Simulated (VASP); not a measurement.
A run of VASP 6.6.1:

File POSCAR:

```
NdHf
1.0
    3.3826779300      0.0000000000      0.0000000000
   -1.6913389650      2.9294850202      0.0000000000
    0.0000000000      0.0000000000      5.5923230000
Hf Nd
1 1
Direct
    0.0000000000      0.0000000000      0.5000000000
    0.6666666667      0.3333333333      0.0000000000
```

INCAR.step1

```
PREC     = Accurate       # precision mode
ENCUT    = 800            # plane-wave cutoff, eV
ISMEAR   = -1             # smearing method
SIGMA    = 0.05           # smearing width, eV
LREAL    = False          # projectors in reciprocal space
LASPH    = True           # aspherical terms in the spheres
NELM     = 200            # most SCF steps
ISPIN    = 2              # spin polarisation
MAGMOM   = 0 3            # initial moments
LMAXMIX  = 6              # l up to which the mixer works
NBANDS   = 23             # bands
GGA      = PE             # functional
ALGO     = Normal         # electronic algorithm
EDIFF    = 1E-5           # SCF threshold, eV
LWAVE    = True           # write WAVECAR
LCHARG   = False          # write CHGCAR
GGA_COMPAT= False
```

Contents of INCAR.step2:

```
PREC     = Accurate       # precision mode
ENCUT    = 800            # plane-wave cutoff, eV
EDIFF    = 1E-6           # SCF threshold, eV
ISMEAR   = -1             # smearing method
SIGMA    = 0.05           # smearing width, eV
LREAL    = False          # projectors in reciprocal space
LASPH    = True           # aspherical terms in the spheres
NELM     = 200            # most SCF steps
ALGO     = Normal         # electronic algorithm
ISIF     = 2              # what is computed and relaxed
LWAVE    = False          # write WAVECAR
LCHARG   = False          # write CHGCAR
ISPIN    = 2              # spin polarisation
MAGMOM   = 0 3            # initial moments
LORBIT   = 11             # projections on sites
LMAXMIX  = 6              # l up to which the mixer works
METAGGA  = R2SCAN         # meta-GGA
LMIXTAU  = True         
NBANDS   = 23             # bands
ISTART   = 1            
GGA_COMPAT= False
```

The input KPOINTS:

```
Automatic mesh
0
Gamma
  5 5 3
```

Potentials or basis: VASP PAW PBE potentials, release 64 (Hf_pv, Nd).

Run with:

```bash
$ cat potpaw_PBE.64/Hf_pv/POTCAR potpaw_PBE.64/Nd/POTCAR > POTCAR
$ cp INCAR.step1 INCAR
$ mpirun -np 1 vasp_std > vasp.out
$ cp INCAR.step2 INCAR
$ mpirun -np 1 vasp_std > vasp.out
```

Hardware: 1 thread of Intel Xeon 8259CL (shared host).

How long does it take, and how much memory?

It took 4.8 min on 1 thread of Intel Xeon 8259CL (shared host), peak memory 0.33 GiB. Counts: k points 10.
